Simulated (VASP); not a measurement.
## ZrB2: relaxation of shape and atoms at fixed volume with PBEsol

ZrB2:

```
Zr B
1.0
     3.09225    0.00000    0.00000
    -1.54612    2.67796    0.00000
     0.00000    0.00000    3.43138
Zr B
1 2
Cartesian
  0.0000 0.0000 0.0000
  0.0000 1.7853 1.7157
  1.5461 0.8927 1.7157
```

```yaml
Program: VASP 6.6.1
Task: relaxation of shape and atoms at fixed volume
Functional: PBEsol
Potentials_or_basis: VASP PAW PBE potentials, release 64 (Zr_sv, B)
Cutoff: 600 eV
k_mesh: 18 × 18 × 12
Occupations: gaussian, width 0.1 eV
Spin: no spin polarisation
Dipole_correction: no
Further_INCAR_settings: ALGO = Fast; EDIFF = 1e-07; IBRION = 2; EDIFFG = -0.01; NSW = 50; ISIF = 4
```

```json
{
  "Energy gained by relaxing": "0.0 meV/atom",
  "Ionic steps": "2",
  "Pressure after relaxing": "17.8 GPa",
  "Band gap on the k mesh": "zero (bands 9 and 10 overlap by 1.29 eV)"
}
```

Final structure:
```xyz
3
Lattice="3.0939 0.0000 0.0000 -1.5469 2.6794 0.0000 0.0000 0.0000 3.4278" Properties=species:S:1:pos:R:3 pbc="T T T"
Zr    3.0939    0.0000    3.4278
B     0.0000    1.7862    1.7139
B     1.5469    0.8931    1.7139
```

Levels at points of the mesh, in eV from the Fermi level:
```csv
k point,band 7,band 8,band 9,band 10,band 11,band 12
"(0.00, 0.00, 0.00)",-2.87,-2.83,-2.26,3.72,3.72,4.62
"(0.50, 0.00, 0.00)",-4.19,-3.17,-2.99,2.39,2.49,5.39
"(0.00, 0.00, 0.50)",-1.04,-1.04,0.24,0.24,0.79,0.79
"(0.50, 0.00, 0.50)",-4.96,-4.45,-1.82,4.19,4.45,5.84
```

Run time: 3.9 min on 1 thread of Oxide Virtual Turin-like Processor (shared host), peak memory 0.23 GiB.

Caveat: the PAW data sets were made with another functional, which shifts forces and pressure a little.
